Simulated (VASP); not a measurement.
# P in VASP: further runs, part 2 of 2

VASP 6.6.1. Earlier steps stand in the parts before.

## 4. Single point, r2SCAN (uniaxial strain along c: +1.5 %)

POSCAR

```
P
1.0
    3.2781457212      0.0000000000      0.0000000000
    0.0000000000     34.7278810339      0.0000000000
    0.0000000000      0.0000000000      4.7056699739
P
4
Direct
    0.0000000000      0.9701265430      0.5914832098
    0.0000000000      0.0298734570      0.4085167902
    0.5000000000      0.0298734570      0.0914832098
    0.5000000000      0.9701265430      0.9085167902
```

INCAR.step1

```
ALGO     = Normal         # electronic algorithm
EDIFF    = 1E-4           # SCF threshold, eV
ENCUT    = 520            # plane-wave cutoff, eV
GGA      = PE             # functional
ISMEAR   = 0              # smearing method
LASPH    = True           # aspherical terms in the spheres
LCHARG   = False          # write CHGCAR
LREAL    = False          # projectors in reciprocal space
LWAVE    = True           # write WAVECAR
NBANDS   = 18             # bands
NELM     = 100            # most SCF steps
PREC     = Accurate       # precision mode
SIGMA    = 0.02           # smearing width, eV
```

INCAR.step2

```
ALGO     = Normal         # electronic algorithm
EDIFF    = 1E-7           # SCF threshold, eV
ENCUT    = 520            # plane-wave cutoff, eV
ISIF     = 2              # what is computed and relaxed
ISMEAR   = 0              # smearing method
ISTART   = 1            
LASPH    = True           # aspherical terms in the spheres
LCHARG   = False          # write CHGCAR
LMIXTAU  = True         
LREAL    = False          # projectors in reciprocal space
LWAVE    = False          # write WAVECAR
METAGGA  = R2SCAN         # meta-GGA
NBANDS   = 18             # bands
NELM     = 100            # most SCF steps
PREC     = Accurate       # precision mode
SIGMA    = 0.02           # smearing width, eV
```

KPOINTS

```
k-points
0
Gamma
  8 1 6
```

Potentials or basis: VASP PAW PBE potentials, release 64 (P).

Command:

```sh
> cat potpaw_PBE.64/P/POTCAR > POTCAR
> cp INCAR.step1 INCAR
> mpirun -np 1 vasp_std > vasp.out
> cp INCAR.step2 INCAR
> mpirun -np 1 vasp_std > vasp.out
```

OUTCAR:

```text
EDIFF = 1E-7
   ENCUT = 520
   ISIF = 2
   ISMEAR = 0
   ISTART = 1
   LASPH = True
   LREAL = False
   METAGGA = R2SCAN
   NELM = 100
   PREC = Accurate

 ion  position               nearest neighbor table
   1  0.000  0.970  0.591-   4 2.22   4 2.22   2 2.25
   2  0.000  0.030  0.409-   3 2.22   3 2.22   1 2.25
   3  0.500  0.030  0.091-   2 2.22   2 2.22   4 2.25
   4  0.500  0.970  0.909-   1 2.22   1 2.22   3 2.25

  LATTYP: Found a simple orthorhombic cell.
 ALAT       =     3.2781457212
 B/A-ratio  =     1.4354669908
 C/A-ratio  =    10.5937575652

  Lattice vectors:

 A1 = (  -3.2781457212,   0.0000000000,   0.0000000000)
 A2 = (   0.0000000000,   0.0000000000,   4.7056699739)
 A3 = (   0.0000000000,  34.7278810339,   0.0000000000)

Analysis of symmetry for initial positions (statically):
=====================================================================
 Subroutine PRICEL returns:
 Original cell was already a primitive cell.

 Routine SETGRP: Setting up the symmetry group for a
 simple orthorhombic supercell.

 Subroutine GETGRP returns: Found  8 space group operations
 (whereof  4 operations were pure point group operations)
 out of a pool of  8 trial point group operations.

The static configuration has the point symmetry C_2h.
 The point group associated with its full space group is D_2h.

Analysis of symmetry for dynamics (positions and initial velocities):
=====================================================================
 Subroutine PRICEL returns:
 Original cell was already a primitive cell.

 Routine SETGRP: Setting up the symmetry group for a
 simple orthorhombic supercell.

 Subroutine GETGRP returns: Found  8 space group operations
 (whereof  4 operations were pure point group operations)
[... 117 lines left out ...]
   ISMEAR =     0;   SIGMA  =   0.02  broadening in eV -4-tet -1-fermi 0-gaus
   EFERMI_NEDOS =   21; number of points for ismear=-14 and -15
   IALGO  =     38    algorithm
   IMIX   =      4    mixing-type and parameters
     AMIX     =   0.40;   BMIX     =  1.00
     AMIX_MAG =   1.60;   BMIX_MAG =  1.00
  volume/ion in A,a.u.               =     133.93       903.78
  Fermi-wavevector in a.u.,A,eV,Ry     =   0.547153  1.033969  4.073264  0.299376
  Thomas-Fermi vector in A             =   1.577278
   LORBIT       =      0    0 simple, 1 ext, 2 COOP (PROOUT), +10 PAW based schemes
   METAGGA = R2SCAN    functional components
   LHFCALC =     F    Hartree Fock is set to
   AEXX    =    0.0000 exact exchange contribution
   IVDW    =     0    specifies the selected vdW correction
   LEPSILON=     F    determine dielectric tensor
   LRPA    =     F    only Hartree local field effects (RPA)
 non-spin polarized calculation
 Gauss-broadening in eV      SIGMA  =   0.02
  energy-cutoff  :      520.00
  volume of cell :      535.71
 maximum number of plane-waves:     14502
   NGX = 13   NGY =129   NGZ = 17

 number of electron      19.9999999 magnetization

 Free energy of the ion-electron system (eV)
  ---------------------------------------------------
  ext. energy  EPLUGINS =         0.00000000
  ---------------------------------------------------
  free energy    TOTEN  =       -35.77854101 eV

  energy without entropy =      -35.77854101  energy(sigma->0) =      -35.77854101

 E-fermi :  -3.5968     XC(G=0):  -1.7208

 val. band max:       -3.7144519906   @ k =   0.0000   0.0000   0.0000
 cond. band min:      -2.4771268843   @ k =   0.0000   0.0000   0.0000
 fundamental gap:      1.2373251063
 Fermi energy:        -3.5968365935

 k-point     1 :       0.0000    0.0000    0.0000
  band No.  band energies     occupation
      1     -19.4112      2.00000
      2     -16.8178      2.00000
      3     -13.4594      2.00000
      4      -9.6422      2.00000
      5      -8.5636      2.00000
      6      -8.3764      2.00000
[... 397 lines left out ...]
      5      -8.8863      2.00000
      6      -8.8863      2.00000
[... 10 lines left out ...]
     17       3.3504      0.00000
     18       3.3504      0.00000

------------------------ aborting loop because EDIFF is reached ----------------------------------------

  FORCE on cell =-STRESS in cart. coord.  units (eV):
  Direction    XX          YY          ZZ          XY          YZ          ZX
  --------------------------------------------------------------------------------------
  -------------------------------------------------------------------------------------
  Total       -0.3363982     -0.1591171     -1.3158538      0.0000000     -0.0000000      0.0000000
  in kB       -1.0060885     -0.4758820     -3.9354120      0.0000000     -0.0000000      0.0000000
  external PRESSURE =      -1.8057942 kB  Pullay stress =       0.0000000 kB

 VOLUME and BASIS-vectors are now :
 -----------------------------------------------------------------------------
  energy-cutoff  :      520.00
  volume of cell :      535.71
      direct lattice vectors                 reciprocal lattice vectors
     3.278145721  0.000000000  0.000000000     0.305050503  0.000000000  0.000000000
     0.000000000 34.727881034  0.000000000     0.000000000  0.028795307  0.000000000
     0.000000000  0.000000000  4.705669974     0.000000000  0.000000000  0.212509591

 POSITION                                       TOTAL-FORCE (eV/Angst)
 -----------------------------------------------------------------------------------
      0.00000     33.69044      2.78332         0.000000      0.034069      0.294740
      0.00000      1.03744      1.92235         0.000000     -0.034069     -0.294740
      1.63907      1.03744      0.43049         0.000000     -0.034069      0.294740
      1.63907     33.69044      4.27518        -0.000000      0.034069     -0.294740
 -----------------------------------------------------------------------------------
    total drift:                               -0.000000      0.000000      0.000000

  FREE ENERGIE OF THE ION-ELECTRON SYSTEM (eV)
  ---------------------------------------------------
  free  energy   TOTEN  =       -35.7785410144 eV

  energy  without entropy=      -35.7785410144  energy(sigma->0) =      -35.77854101
```

OUTCAR.step1:

```text
EDIFF = 1E-4
   ENCUT = 520
   GGA = PE
   ISMEAR = 0
[... 645 lines left out ...]
      0.00000     33.69044      2.78332         0.000000     -0.122739      0.033121
      0.00000      1.03744      1.92235         0.000000      0.122739     -0.033121
      1.63907      1.03744      0.43049         0.000000      0.122739      0.033121
      1.63907     33.69044      4.27518         0.000000     -0.122739     -0.033121
 -----------------------------------------------------------------------------------
    total drift:                               -0.000000      0.000000      0.000000

  FREE ENERGIE OF THE ION-ELECTRON SYSTEM (eV)
  ---------------------------------------------------
  free  energy   TOTEN  =       -21.4626986424 eV

  energy  without entropy=      -21.4626986424  energy(sigma->0) =      -21.46269864
```

It took 42 min on 1 thread of Intel Xeon 8259CL, shared host; peak memory 0.66 GiB.

What came out:

| Quantity | Value |
| --- | --- |
| Free energy | -35.7785 eV |
| Largest force | 0.297 eV/Å |
| Band gap on the k mesh | 1.24 eV |

Forces in eV/Å, atoms in the order of the input:
```
P    0.000  0.034  0.295
P    0.000 -0.034 -0.295
P    0.000 -0.034  0.295
P    0.000  0.034 -0.295
```

Levels at points of the mesh, in eV from the valence-band top:
| k point | band 7 | band 8 | band 9 | band 10 | band 11 | band 12 | band 13 | band 14 |
| --- | --- | --- | --- | --- | --- | --- | --- | --- |
| (0.00, 0.00, 0.00) | -3.40 | -1.75 | -1.62 | 0.00 | 1.24 | 2.08 | 3.12 | 3.51 |
| (0.50, 0.00, 0.00) | -2.83 | -2.83 | -1.93 | -1.93 | 1.47 | 1.47 | 2.53 | 2.53 |
| (0.00, 0.00, 0.50) | -2.60 | -2.60 | -1.48 | -1.48 | 2.56 | 2.56 | 4.08 | 4.08 |
| (0.50, 0.00, 0.50) | -4.59 | -4.59 | -1.04 | -1.04 | 2.70 | 2.70 | 3.89 | 3.89 |

Caveat: the cell differs from its parent crystal (uniaxial strain along c: +1.5 %); there is no dipole correction, which matters where the two faces differ; the PAW data sets were made with another functional, which shifts forces and pressure a little.

## 5. The runs side by side

| cell | gap on the mesh (eV) | largest force (eV/Å) |
| --- | --- | --- |
| a = 3.299, b = 34.989, c = 4.567 Å, 4 atoms, atomic positions A | 1.07 | 0.10 |
| a = 3.303, b = 34.989, c = 4.567 Å, 4 atoms, atomic positions B | 1.01 | 0.17 |
| a = 3.278, b = 34.728, c = 4.706 Å, 4 atoms, atomic positions B | 1.24 | 0.30 |

Alike in all rows: task single point; level r2SCAN; potentials or basis VASP PAW PBE potentials, release 64 (P); no spin polarisation; k mesh 8 × 1 × 6; cutoff (eV) 520; smearing gaussian 0.02 eV.

Caveats: there is no dipole correction, which matters where the two faces differ; the PAW data sets were made with another functional, which shifts forces and pressure a little.

Absolute energies hang on the potentials; compare differences alone.
